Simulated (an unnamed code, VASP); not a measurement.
**One calculation of Ta2W, two programs**

```
Ta W
1.0
     0.00000    2.33773    6.88711
     1.62505    0.00000    6.88711
     1.62505    2.33773    0.00000
Ta W
2 1
Direct
  0.16337 0.16337 0.83662
  0.83662 0.83662 0.16337
  0.50000 0.50000 0.50000
```

Alike in both runs: task single point; functional PBE; k mesh 18 × 18 × 18; occupations gaussian, width 0.1 eV; no spin polarisation.

|  | VASP | unnamed code |
| --- | --- | --- |
| version | VASP 6.6.1 | unnamed code |
| potentials or method | VASP PAW PBE potentials, release 64 (Ta_pv, W_sv) | scalar-relativistic, plane waves, PAW |
| plane-wave cutoff (eV) | 520 | 420 |
| valence electrons in the cell | 36 | 40 |

|  | VASP | unnamed code | unnamed code less VASP |
| --- | --- | --- | --- |
| gap on the k mesh at the Fermi level (eV) | none | none | - |
| pressure (GPa) | 0.2 | 0.0 | -0.24 |
| traceless stress, the component that is largest in VASP (GPa) | -0.08 | -0.03 | +0.055 |
| rms of the force components (eV/Å) | 0.005 | 0.001 | -0.0042 |

Atom by atom the forces differ by 0.006 eV/Å (rms over components). A gap of «none» marks a metal or a gap that the smearing closes. VASP's potentials hold 36 valence electrons a cell and the unnamed code's 40, so a difference there can come from the potentials and not from the codes.

Spin-orbit coupling is off throughout.

Cost of the runs:

- unnamed code: 109 s of wall time on 1 thread of an Intel Xeon 6975P-C (Granite Rapids), started by `dft run input.yaml --threads 1 --pin off --max-ram 3072MiB --backend cpu --events-out ev --progress --plain --runs-dir out`.

Each time is that of a single run on a shared host, so it is rough. A time includes anything else that the run computed. The unnamed code was a development build. These times show the scale of the cost.
